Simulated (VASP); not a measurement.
Write the native input for VASP 6.6.1 that does the following.

```
Task                   : single point
Functional             : r2SCAN
Potentials or basis    : VASP PAW PBE potentials, release 64 (Cr_pv)
Cutoff                 : 520 eV
k mesh                 : 10 × 10 × 15
Occupations            : fermi-dirac, width 0.1 eV
Spin                   : no spin polarisation
Dipole correction      : no
Further INCAR settings : ALGO = Normal; EDIFF = 1e-06; NBANDS = 25
```

The system is Cr.

```
CELL_PARAMETERS angstrom
4.14880 0.00000 0.00000
-2.07440 3.59297 0.00000
0.00000 0.00000 2.23857
ATOMIC_POSITIONS crystal
Cr 0.00000 0.00000 0.00000
Cr 0.33333 0.66667 0.50000
Cr 0.66667 0.33333 0.50000
```

This isn't the form of Cr at room conditions, which is bcc.

These files were run (other wordings do the same):

POSCAR

```
Cr
1.0
    4.1488009281      0.0000000000      0.0000000000
   -2.0744004640      3.5929669990      0.0000000000
    0.0000000000      0.0000000000      2.2385714997
Cr
3
Direct
    0.0000000000      1.0000000000      0.0000000000
    0.3333333333      0.6666666667      0.5000000000
    0.6666666667      0.3333333333      0.5000000000
```

INCAR.step1

```
SYSTEM = Cr
ALGO = Normal ; EDIFF = 1E-4
ENCUT = 520 ; GGA = PE
ISMEAR = -1 ; LASPH = .TRUE.
LCHARG = .FALSE. ; LREAL = .FALSE.
LWAVE = .TRUE. ; NBANDS = 25
NELM = 80 ; PREC = Accurate
SIGMA = 0.1
```

INCAR.step2

```
SYSTEM = Cr
ALGO = Normal ; EDIFF = 1E-6
ENCUT = 520 ; ISIF = 2
ISMEAR = -1 ; ISTART = 1
LASPH = .TRUE. ; LCHARG = .FALSE.
LMIXTAU = .TRUE. ; LREAL = .FALSE.
LWAVE = .FALSE. ; METAGGA = R2SCAN
NBANDS = 25 ; NELM = 80
PREC = Accurate ; SIGMA = 0.1
```

KPOINTS

```
k-points
0
G
  10 10 15
  0 0 0
```

Potentials or basis: VASP PAW PBE potentials, release 64 (Cr_pv).

Launch:

```console
$ cat potpaw_PBE.64/Cr_pv/POTCAR > POTCAR
$ cp INCAR.step1 INCAR
$ mpirun -np 1 vasp_std > vasp.out
$ cp INCAR.step2 INCAR
$ mpirun -np 1 vasp_std > vasp.out
```

Results of the run:

* Pressure: 12.5 GPa
* Band gap on the k mesh: zero (bands 18 and 19 overlap by 0.67 eV)

Caveat: the cell stands under pressure; the PAW data sets were made with another functional, which shifts forces and pressure a little; the run has no spin polarisation.

Wall time 120 s on 1 thread of Intel(R) Xeon(R) 6975P-C (Granite Rapids), with other jobs on the host, peak memory 0.2 GiB.
